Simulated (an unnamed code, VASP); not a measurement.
## LaAsRuO in VASP and in the unnamed code

```xyz
8
Lattice="4.1206 0.0000 0.0000 0.0000 4.1206 0.0000 0.0000 0.0000 8.5858" Properties=species:S:1:pos:R:3 pbc="T T T"
La    2.0603    0.0000    1.2000
La    0.0000    2.0603    7.3858
As    2.0603    0.0000    5.5706
As    0.0000    2.0603    3.0152
Ru    0.0000    0.0000    4.2929
Ru    2.0603    2.0603    4.2929
O     0.0000    0.0000    0.0000
O     2.0603    2.0603    0.0000
```

Alike in both runs: functional r2SCAN; k mesh 8 × 8 × 4; occupations gaussian, width 0.1 eV; no spin polarisation.

The unnamed code relaxed the structure, and its values are those at the end. VASP's run is a single point on that final structure, the one shown.

|  | VASP | unnamed code |
| --- | --- | --- |
| version | VASP 6.6.1 | unnamed code |
| potentials or method | VASP PAW PBE potentials, release 64 (La, As, Ru_pv, O) | scalar-relativistic, plane waves, PAW |
| plane-wave cutoff (eV) | 520 | 500 |
| valence electrons in the cell | 72 | 96 |

|  | VASP | unnamed code | unnamed code less VASP |
| --- | --- | --- | --- |
| gap on the k mesh at the Fermi level (eV) | none | none | - |
| pressure (GPa) | -0.1 | 0.0 | +0.07 |
| rms of the force components (eV/Å) | 0.014 | 0.001 | -0.0123 |

VASP's potentials were made for PBE, not for r2SCAN. A gap of «none» marks a metal or a gap that the smearing closes. VASP's potentials hold 72 valence electrons a cell and the unnamed code's 96, so a difference there can come from the potentials and not from the codes.

Spin-orbit coupling is off throughout.

How long it took:

- unnamed code: 164 s of wall time on 2 threads of an Intel Xeon at 2.7 GHz, started by `dft run input.yaml --threads 2 --pin off --max-ram 5120MiB --backend cpu --events-out ev --progress --plain --runs-dir out`.

Each time is that of a single run on a host shared with other jobs, which can slow it. The unnamed code's time covers its whole relaxation, of 6 steps. The unnamed code was a development build.
